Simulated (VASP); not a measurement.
Wanted: the native input for a VASP 6.6.1 run.

```yaml
Task: single point
Functional: PBE
Potentials_or_basis: VASP PAW PBE potentials, release 64 (Ba_sv, Sr_sv)
Cutoff: 400 eV
k_mesh: 3 × 3 × 1
Occupations: gaussian, width 0.1 eV
Spin: no spin polarisation
Dipole_correction: yes
Further_INCAR_settings: ALGO = Normal; EDIFF = 1e-06; NBANDS = 17; NELMDL = -8
```

The structure of BaSr lies in POSCAR:

```
BaSr
1.0
    6.4777876600      0.0000000000      0.0000000000
   -3.2388938300      5.6099298400      0.0000000000
    0.0000000000      0.0000000000     17.0000000000
Ba Sr
1 1
Direct
    0.6666666700      0.3333333300      0.5678663900
    0.3333333300      0.6666666700      0.4321336100
```

One way to write it, as run:

INCAR

```
SYSTEM = BaSr
ALGO     = Normal         ! electronic algorithm
DIPOL    = 0.5 0.5 0.500
EDIFF    = 1E-6           ! SCF threshold, eV
ENCUT    = 400            ! plane-wave cutoff, eV
GGA      = PE             ! functional
GGA_COMPAT= .False.      
IDIPOL   = 3            
ISIF     = 2              ! what is computed and relaxed
ISMEAR   = 0              ! smearing method
LASPH    = .True.         ! aspherical terms in the spheres
LCHARG   = .False.        ! write CHGCAR
LDIPOL   = .True.       
LREAL    = .False.        ! projectors in reciprocal space
LWAVE    = .False.        ! write WAVECAR
NBANDS   = 17             ! bands
NELM     = 120            ! most SCF steps
NELMDL   = -8           
PREC     = Accurate       ! precision mode
SIGMA    = 0.1            ! smearing width, eV
```

KPOINTS

```
k-points
0
Gamma
  3 3 1
  0 0 0
```

Potentials or basis: VASP PAW PBE potentials, release 64 (Ba_sv, Sr_sv).

Run with:

```sh
$ cat potpaw_PBE.64/Ba_sv/POTCAR potpaw_PBE.64/Sr_sv/POTCAR > POTCAR
$ mpirun -np 1 vasp_std > vasp.out
```

It gave:

* Largest force: 0.104 eV/Å

Caveat: the k points lie up to 0.37 Å⁻¹ apart.

It took 64 s on 1 thread of Intel Xeon 8481C, with other jobs on the host, peak memory 0.43 GiB.
